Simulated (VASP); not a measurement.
# TiW2N3 (P-6m2) in VASP: a series of runs

The runs below take TiW2N3 through single point, with PBE.

Everything below comes from runs of VASP 6.6.1. Logs are shortened: lines on timing, memory, paths and dates and some standing lists are left out, and cuts for length are marked.

## 1. The cell of the first run

Symmetry: P-6m2, No. 187, hexagonal system. Conventional cell: a = 2.879 Å, b = 2.879 Å, c = 8.483 Å, α = 90.00°, β = 90.00°, γ = 120.00°. Ti (site symmetry -6m2) has 6 N at 2.20 Å and 2 W at 2.80 Å and 6 Ti at 2.88 Å within 2.9 Å. W (site symmetry 3m) has 6 N at 2.15 to 2.20 Å and 1 Ti at 2.80 Å and 7 W at 2.87 to 2.88 Å within 2.9 Å. N (site symmetry 3m) has 3 W at 2.15 Å and 3 Ti at 2.20 Å and 8 N at 2.79 to 2.89 Å within 2.9 Å. N (site symmetry -6m2) has 6 W at 2.20 Å and 8 N at 2.79 to 2.88 Å within 2.9 Å.

## 2. Single point, PBE, collinear spin

Input file INCAR:

```
SYSTEM = TiW2N3
PREC     = Accurate       ! precision mode
ENCUT    = 600            ! plane-wave cutoff, eV
EDIFF    = 1E-6           ! SCF threshold, eV
ISMEAR   = 0              ! smearing method
SIGMA    = 0.1            ! smearing width, eV
LREAL    = .FALSE.        ! projectors in reciprocal space
LASPH    = .TRUE.         ! aspherical terms in the spheres
NELM     = 200            ! most SCF steps
ALGO     = Normal         ! electronic algorithm
ISIF     = 2              ! what is computed and relaxed
LWAVE    = .FALSE.        ! write WAVECAR
LCHARG   = .TRUE.         ! write CHGCAR
ISPIN    = 2              ! spin polarisation
MAGMOM   = 1 0 0 0 0 0    ! initial moments
LORBIT   = 11             ! projections on sites
LMAXMIX  = 4              ! l up to which the mixer works
GGA      = PE             ! functional
LELF     = .TRUE.         ! ELF
LVHAR    = .TRUE.       
NBANDS   = 40             ! bands
GGA_COMPAT= .FALSE.
```

Input file KPOINTS:

```
Automatic mesh
0
G
  6 6 2
  0 0 0
```

Input file POSCAR:

```
TiW2N3
1.0
    2.8785359660      0.0000000000      0.0000000000
   -1.4392679830      2.4928852723      0.0000000000
    0.0000000000      0.0000000000      8.4825493588
Ti W N
1 2 3
Direct
    0.3333333333      0.6666666667      0.0000000000
    0.3333333333      0.6666666667      0.3305519976
    0.3333333333      0.6666666667      0.6694480024
    0.0000000000      0.0000000000      0.8294086512
    0.0000000000      0.0000000000      0.1705913488
    0.0000000000      0.0000000000      0.5000000000
```

Potentials or basis: VASP PAW PBE potentials, release 64 (Ti_sv, W_sv, N).

Command:

```bash
> cat potpaw_PBE.64/Ti_sv/POTCAR potpaw_PBE.64/W_sv/POTCAR potpaw_PBE.64/N/POTCAR > POTCAR
> mpirun -np 1 vasp_std > vasp.out
```

OUTCAR:

```text
SYSTEM = TiW2N3
   PREC = Accurate
   ENCUT = 600
   EDIFF = 1E-6
   ISMEAR = 0
   LREAL = .FALSE.
   LASPH = .TRUE.
   NELM = 200
   ISIF = 2
   ISPIN = 2
   LORBIT = 11
   GGA = PE

 ion  position               nearest neighbor table
   1  0.333  0.667  0.000-   4 2.20   5 2.20   4 2.20   5 2.20   4 2.20   5 2.20   2 2.80   3 2.80

   2  0.333  0.667  0.331-   5 2.15   5 2.15   5 2.15   6 2.20   6 2.20   6 2.20   1 2.80   3 2.87

   3  0.333  0.667  0.669-   4 2.15   4 2.15   4 2.15   6 2.20   6 2.20   6 2.20   1 2.80   2 2.87

   4  0.000  0.000  0.829-   3 2.15   3 2.15   3 2.15   1 2.20   1 2.20   1 2.20
   5  0.000  0.000  0.171-   2 2.15   2 2.15   2 2.15   1 2.20   1 2.20   1 2.20
   6  0.000  0.000  0.500-   2 2.20   3 2.20   2 2.20   3 2.20   2 2.20   3 2.20

  LATTYP: Found a hexagonal cell.
 ALAT       =     2.8785359660
 C/A-ratio  =     2.9468276440

  Lattice vectors:

 A1 = (   2.8785359660,   0.0000000000,   0.0000000000)
 A2 = (  -1.4392679830,   2.4928852723,   0.0000000000)
 A3 = (   0.0000000000,   0.0000000000,   8.4825493588)

Analysis of symmetry for initial positions (statically):
=====================================================================
 Subroutine PRICEL returns:
 Original cell was already a primitive cell.

 Routine SETGRP: Setting up the symmetry group for a
 hexagonal supercell.

 Subroutine GETGRP returns: Found 12 space group operations
 (whereof 12 operations were pure point group operations)
 out of a pool of 24 trial point group operations.

The static configuration has the point symmetry D_3h.

Analysis of symmetry for dynamics (positions and initial velocities):
=====================================================================
 Subroutine PRICEL returns:
 Original cell was already a primitive cell.

 Routine SETGRP: Setting up the symmetry group for a
 hexagonal supercell.

 Subroutine GETGRP returns: Found 12 space group operations
 (whereof 12 operations were pure point group operations)
 out of a pool of 24 trial point group operations.

The dynamic configuration has the point symmetry D_3h.

Analysis of structural, dynamic, and magnetic symmetry:
=====================================================================
 Subroutine PRICEL returns:
 Original cell was already a primitive cell.

 Routine SETGRP: Setting up the symmetry group for a
 hexagonal supercell.

 Subroutine GETGRP returns: Found 12 space group operations
 (whereof 12 operations were pure point group operations)
 out of a pool of 24 trial point group operations.

The overall configuration has the point symmetry D_3h.

 Subroutine INISYM returns: Found 12 space group operations
 (whereof 12 operations are pure point group operations),
 and found     1 'primitive' translations

----------------------------------------------------------------------------------------

                                     Primitive cell

  volume of cell :      60.8696

  direct lattice vectors                    reciprocal lattice vectors
     2.878535966  0.000000000  0.000000000     0.347398821  0.200570803  0.000000000
    -1.439267983  2.492885272  0.000000000     0.000000000  0.401141605  0.000000000
     0.000000000  0.000000000  8.482549359     0.000000000  0.000000000  0.117889087

  length of vectors
     2.878535966  2.878535966  8.482549359     0.401141605  0.401141605  0.117889087

  position of ions in fractional coordinates (direct lattice)
     0.333333333  0.666666667  0.000000000
     0.333333333  0.666666667  0.330551998
     0.333333333  0.666666667  0.669448002
     0.000000000  0.000000000  0.829408651
     0.000000000  0.000000000  0.170591349
     0.000000000  0.000000000  0.500000000

  ion indices of the primitive-cell ions
   primitive index   ion index
                 1           1
                 2           2
                 3           3
                 4           4
                 5           5
                 6           6

[... 38 lines left out ...]
  0.500000 -0.000000  0.500000      3.000000
  0.166667  0.166667  0.500000      6.000000
  0.333333  0.166667  0.500000     12.000000
  0.333333  0.333333  0.500000      2.000000
   k-points           NKPTS =     14   k-points in BZ     NKDIM =     14   number of bands    NBANDS=     40
   number of dos      NEDOS =    301   number of ions     NIONS =      6
   total plane-waves  NPLWV =  40320
   dimension x,y,z NGX =    24 NGY =   24 NGZ =   70
   dimension x,y,z NGXF=    48 NGYF=   48 NGZF=  140
   ions per type =               1   2   3
   NGX,Y,Z   is equivalent  to a cutoff of  13.86, 13.86, 13.72 a.u.
   NGXF,Y,Z  is equivalent  to a cutoff of  27.72, 27.72, 27.44 a.u.
 SYSTEM =  TiW2N3
   PREC   = accura    normal or accurate (medium, high low for compatibility)
   ISTART =      0    job   : 0-new  1-cont  2-samecut
   ICHARG =      2    charge: 1-file 2-atom 10-const
   ISPIN  =      2    spin polarized calculation?
   LNONCOLLINEAR =      F non collinear calculations
   LSORBIT =      F    spin-orbit coupling
   LASPH  =      T    aspherical Exc in radial PAW
   ENCUT  =  600.0 eV  44.10 Ry    6.64 a.u.   5.75  5.75 16.94*2*pi/ulx,y,z
   NELM   =    200;   NELMIN=  2; NELMDL= -5     # of ELM steps
   EDIFF  = 0.1E-05   stopping-criterion for ELM
   LREAL  =      F    real-space projection
   EDIFFG = 0.1E-04   stopping-criterion for IOM
   NSW    =      0    number of steps for IOM
   IBRION =     -1    ionic relax: 0-MD 1-quasi-New 2-CG
   NFREE  =      0    steps in history (QN), initial steepest desc. (CG)
   ISIF   =      2    stress and relaxation
   ISYM   =      2    0-nonsym 1-usesym 2-fastsym
   POTIM  = 0.5000    time-step for ionic-motion
   TEBEG  =    0.0;   TEEND  =   0.0 temperature during run
   PSTRESS=    0.0 pullay stress
   NELECT =      55.0000    total number of electrons
   NUPDOWN=      -1.0000    fix difference up-down
   EMIN   =  10.00;   EMAX   =-10.00  energy-range for DOS
   EFERMI =   0.00;   METHOD = LEGACY
   ISMEAR =     0;   SIGMA  =   0.10  broadening in eV -4-tet -1-fermi 0-gaus
   EFERMI_NEDOS =   21; number of points for ismear=-14 and -15
   IALGO  =     38    algorithm
   IMIX   =      4    mixing-type and parameters
     AMIX     =   0.40;   BMIX     =  1.00
     AMIX_MAG =   1.60;   BMIX_MAG =  1.00
  volume/ion in A,a.u.               =      10.14        68.46
  Fermi-wavevector in a.u.,A,eV,Ry     =   1.582689  2.990849 34.081299  2.504905
  Thomas-Fermi vector in A             =   2.682574
   LORBIT       =     11    0 simple, 1 ext, 2 COOP (PROOUT), +10 PAW based schemes
   GGA     = PE    functional components
   LHFCALC =     F    Hartree Fock is set to
   AEXX    =    0.0000 exact exchange contribution
   IVDW    =     0    specifies the selected vdW correction
   LEPSILON=     F    determine dielectric tensor
   LRPA    =     F    only Hartree local field effects (RPA)
 spin polarized calculation
 Gauss-broadening in eV      SIGMA  =   0.10
  energy-cutoff  :      600.00
  volume of cell :       60.87
 maximum number of plane-waves:      2056
 NGX is ok and might be reduce to    24
   NGX = 11   NGY = 11   NGZ = 33

 number of electron      54.9999995 magnetization      -0.0000869

 number of electron      54.9999995 magnetization       0.0001819

 Free energy of the ion-electron system (eV)
  ---------------------------------------------------
  ext. energy  EPLUGINS =         0.00000000
  ---------------------------------------------------
  free energy    TOTEN  =       -62.88208585 eV

  energy without entropy =      -62.86998048  energy(sigma->0) =      -62.87603316

 E-fermi :  12.4044     XC(G=0): -13.5303

 val. band max:       12.3512971307   @ k =   0.1667   0.1667   0.5000
 cond. band min:      12.4270996963   @ k =   0.3333   0.3333   0.0000
 fundamental gap:      0.0758025657
 Fermi energy:        12.4043536458

 spin component 1

 k-point     1 :       0.0000    0.0000    0.0000
  band No.  band energies     occupation
      1     -63.5603      1.00000
      2     -63.5423      1.00000
      3     -45.0112      1.00000
      4     -28.2411      1.00000
      5     -27.8981      1.00000
      6     -27.3418      1.00000
[... 577 lines left out ...]
     38      17.2594      0.00000
     39      18.1094      0.00000
 Fermi energy:        12.4043536458

 spin component 2

 k-point     1 :       0.0000    0.0000    0.0000
  band No.  band energies     occupation
      1     -63.5602      1.00000
      2     -63.5423      1.00000
      3     -45.0110      1.00000
      4     -28.2411      1.00000
      5     -27.8981      1.00000
      6     -27.3418      1.00000
[... 577 lines left out ...]
     38      17.2594      0.00000
     39      18.1094      0.00000
 [bands above 39 left out]

------------------------ aborting loop because EDIFF is reached ----------------------------------------

  FORCE on cell =-STRESS in cart. coord.  units (eV):
  Direction    XX          YY          ZZ          XY          YZ          ZX
  --------------------------------------------------------------------------------------
  -------------------------------------------------------------------------------------
  Total        0.2293889      0.2293889      0.3692086      0.0000000     -0.0000000     -0.0000000
  in kB        6.0378543      6.0378543      9.7181143      0.0000000     -0.0000000     -0.0000000
  external PRESSURE =       7.2646076 kB  Pullay stress =       0.0000000 kB

 VOLUME and BASIS-vectors are now :
 -----------------------------------------------------------------------------
  energy-cutoff  :      600.00
  volume of cell :       60.87
      direct lattice vectors                 reciprocal lattice vectors
     2.878535966  0.000000000  0.000000000     0.347398821  0.200570803  0.000000000
    -1.439267983  2.492885272  0.000000000     0.000000000  0.401141605  0.000000000
     0.000000000  0.000000000  8.482549359     0.000000000  0.000000000  0.117889087

 POSITION                                       TOTAL-FORCE (eV/Angst)
 -----------------------------------------------------------------------------------
     -0.00000      1.66192      0.00000         0.000000      0.000000      0.000000
     -0.00000      1.66192      2.80392        -0.000000      0.000000      0.001315
     -0.00000      1.66192      5.67863        -0.000000     -0.000000     -0.001315
      0.00000      0.00000      7.03550        -0.000000     -0.000000      0.053423
      0.00000      0.00000      1.44705        -0.000000     -0.000000     -0.053423
      0.00000      0.00000      4.24127        -0.000000     -0.000000      0.000000
 -----------------------------------------------------------------------------------
    total drift:                                0.000001     -0.000000     -0.000000

  FREE ENERGIE OF THE ION-ELECTRON SYSTEM (eV)
  ---------------------------------------------------
  free  energy   TOTEN  =       -62.8820858493 eV

  energy  without entropy=      -62.8699804774  energy(sigma->0) =      -62.87603316

 total charge

# of ion       s       p       d       tot
------------------------------------------
    1        2.176   6.192   2.017  10.385
    2        2.317   6.380   3.411  12.108
    3        2.317   6.380   3.411  12.108
    4        1.236   2.470   0.000   3.706
    5        1.236   2.470   0.000   3.706
    6        1.222   2.483   0.000   3.705
--------------------------------------------------
tot         10.505  26.374   8.839  45.717

 magnetization (x)

# of ion       s       p       d       tot
------------------------------------------
    1       -0.000   0.000   0.000   0.000
    2        0.000   0.000   0.000   0.000
    3        0.000   0.000   0.000   0.000
    4       -0.000  -0.000   0.000  -0.000
    5       -0.000  -0.000   0.000  -0.000
    6       -0.000  -0.000   0.000  -0.000
--------------------------------------------------
tot         -0.000  -0.000   0.000   0.000
```

It took 2.2 min on 1 thread of Oxide Virtual Turin-like, shared host; peak memory 0.23 GiB.

Results:

| Item | Value |
| --- | --- |
| Free energy | -62.8821 eV |
| Pressure | 0.7 GPa |
| Largest force | 0.053 eV/Å |
| Net moment | 0.00 μB per cell |
| Valence electrons inside the program's atomic spheres | Ti 10.38; W 12.11; N 3.71 |

Forces on the atoms (eV/Å):
```
Ti   0.000  0.000  0.000
W    0.000  0.000  0.001
W    0.000  0.000 -0.001
N    0.000  0.000  0.053
N    0.000  0.000 -0.053
N    0.000  0.000  0.000
```

Caveat: the k points lie up to 0.42 Å⁻¹ apart; spin-orbit coupling is left out, which moves the levels of the heavy elements.

## 3. Single point, PBE, collinear spin

This run uses another cell than the first one, of 13.30 Å³/atom.

Input file INCAR:

```
PREC = Accurate ; ENCUT = 600
EDIFF = 1E-6 ; ISMEAR = 0
SIGMA = 0.1 ; LREAL = False
LASPH = True ; NELM = 200
ALGO = Normal ; ISIF = 2
LWAVE = False ; LCHARG = False
ISPIN = 2 ; MAGMOM = 1 0 0 0 0 0
LORBIT = 11 ; LMAXMIX = 4
GGA = PE ; NBANDS = 40
GGA_COMPAT = False
```

Input file KPOINTS:

```
Automatic mesh
0
Gamma
  6 6 2
```

Input file POSCAR:

```
TiW2N3
1.0
    3.1533682600      0.0000000000      0.0000000000
   -1.5766841300      2.7308970200      0.0000000000
    0.0000000000      0.0000000000      9.2637058600
Ti W N
1 2 3
Direct
    0.3333333300      0.6666666700      0.0000000000
    0.3333333300      0.6666666700      0.3333333300
    0.3333333300      0.6666666700      0.6666666700
    0.0000000000      0.0000000000      0.8333333300
    0.0000000000      0.0000000000      0.1666666700
    0.0000000000      0.0000000000      0.5000000000
```

Potentials or basis: VASP PAW PBE potentials, release 64 (Ti_sv, W_sv, N).

Command:

```bash
> cat potpaw_PBE.64/Ti_sv/POTCAR potpaw_PBE.64/W_sv/POTCAR potpaw_PBE.64/N/POTCAR > POTCAR
> mpirun -np 1 vasp_std > vasp.out
```

Run time: 3.2 min. Hardware: 1 thread of Oxide Virtual Turin-like, shared host; peak memory 0.3 GiB.

The run converged. Its results:

```yaml
Free_energy: -58.9862 eV
Pressure: -51.1 GPa
Largest_force: 1.233 eV/Å
Net_moment: 0.00 μB per cell
Valence_electrons_inside_the_program's_atomic_spheres: Ti 10.02; W 11.57; N 3.52
```

Forces in eV/Å, atoms in the order of the input:
```
Ti   0.000  0.000  0.000
W    0.000  0.000 -0.555
W    0.000  0.000  0.555
N    0.000  0.000 -1.233
N    0.000  0.000  1.233
N    0.000  0.000  0.000
```

Stress tensor (GPa, compression positive):
```
-48.81   0.00   0.00
  0.00 -48.81   0.00
  0.00   0.00 -55.77
```

Levels at points of the mesh, in eV from the Fermi level:
Spin up:
```
           k point  band 24  band 25  band 26  band 27  band 28  band 29  band 30  band 31
(0.00, 0.00, 0.00)    -3.34    -2.85    -1.03    -1.03    -0.48    -0.38    -0.38     0.22
(0.50, 0.00, 0.00)    -3.21    -2.97    -1.91    -0.66     0.72     0.76     0.89     1.46
(0.00, 0.00, 0.50)    -3.26    -2.04    -1.51    -1.04    -1.04     0.18     0.18     0.27
(0.50, 0.00, 0.50)    -3.39    -2.75    -2.22    -0.63     0.79     0.99     1.15     1.29
```
Spin down:
```tsv
k point	band 25	band 26	band 27	band 28	band 29	band 30
(0.00, 0.00, 0.00)	-2.85	-1.03	-1.03	-0.48	-0.38	-0.38
(0.50, 0.00, 0.00)	-2.97	-1.91	-0.66	0.72	0.76	0.89
(0.00, 0.00, 0.50)	-2.04	-1.51	-1.04	-1.04	0.18	0.18
(0.50, 0.00, 0.50)	-2.75	-2.22	-0.63	0.79	0.99	1.15
```

Caveat: the k points lie up to 0.38 Å⁻¹ apart; spin-orbit coupling is left out, which moves the levels of the heavy elements; forces of over 1 eV/Å act on the atoms, so gaps and moduli don't describe the material at rest.
